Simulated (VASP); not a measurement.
HRh8:

```xyz
9
Lattice="0.0000 3.8304 3.8304 3.8304 0.0000 3.8304 3.8304 3.8304 0.0000" Properties=species:S:1:pos:R:3 pbc="T T T"
Rh    0.0000    0.0000    0.0000
Rh    1.9152    1.9152    0.0000
Rh    1.9152    0.0000    1.9152
Rh    3.8304    1.9152    1.9152
Rh    0.0000    1.9152    1.9152
Rh    1.9152    3.8304    1.9152
Rh    1.9152    1.9152    3.8304
Rh    3.8304    3.8304    3.8304
H     1.9152    1.9152    1.9152
```

```yaml
Program: VASP 6.6.1
Task: relaxation of cell and atoms
Functional: PBE
Potentials_or_basis: VASP PAW PBE potentials, release 64 (Rh_pv, H)
Cutoff: 600 eV
k_mesh: 4 × 4 × 4
Occupations: gaussian, width 0.1 eV
Spin: no spin polarisation
```

At the start: pressure 6.9 GPa; volume 12.49 Å³/atom.

**Question.** Where does the relaxation end?

**Answer.** Over 5 steps the energy falls by 13.3 meV/atom and the volume is 12.79 Å³/atom (+2.4 %); space group Fm-3m (No. 225, to 0.1 Å) before and after.

The path:
```tsv
step	energy change (eV)	largest force (eV/Å)	pressure (GPa)	volume (Å³)
1	0.0000	0.7170	6.95	112.40
2	0.1126	0.0669	-11.35	121.44
3	-0.1019	0.3260	-1.37	115.92
4	-0.1019	0.3326	-1.22	115.85
5	-0.1196	0.0247	0.39	115.08
```

Final structure:
```xyz
9
Lattice="0.0000 3.8606 3.8606 3.8606 0.0000 3.8606 3.8606 3.8606 0.0000" Properties=species:S:1:pos:R:3 pbc="T T T"
Rh    0.0000    0.0000    0.0000
Rh    5.7909    5.7909    7.6905
Rh    5.7909    7.6905    5.7909
Rh    3.8912    5.7908    5.7908
Rh    7.6905    5.7909    5.7909
Rh    5.7908    3.8912    5.7908
Rh    5.7908    5.7908    3.8912
Rh    3.8606    3.8606    3.8606
H     1.9303    1.9303    1.9303
```

Run time: the PBE cell relaxation behind this (9 atoms in its input) took 4 min (wall time) on one MPI rank of Intel Xeon 6975P-C (Granite Rapids). Launch command: `mpirun -np 1 vasp_std > vasp.out`. The host was shared, so the time is rough.
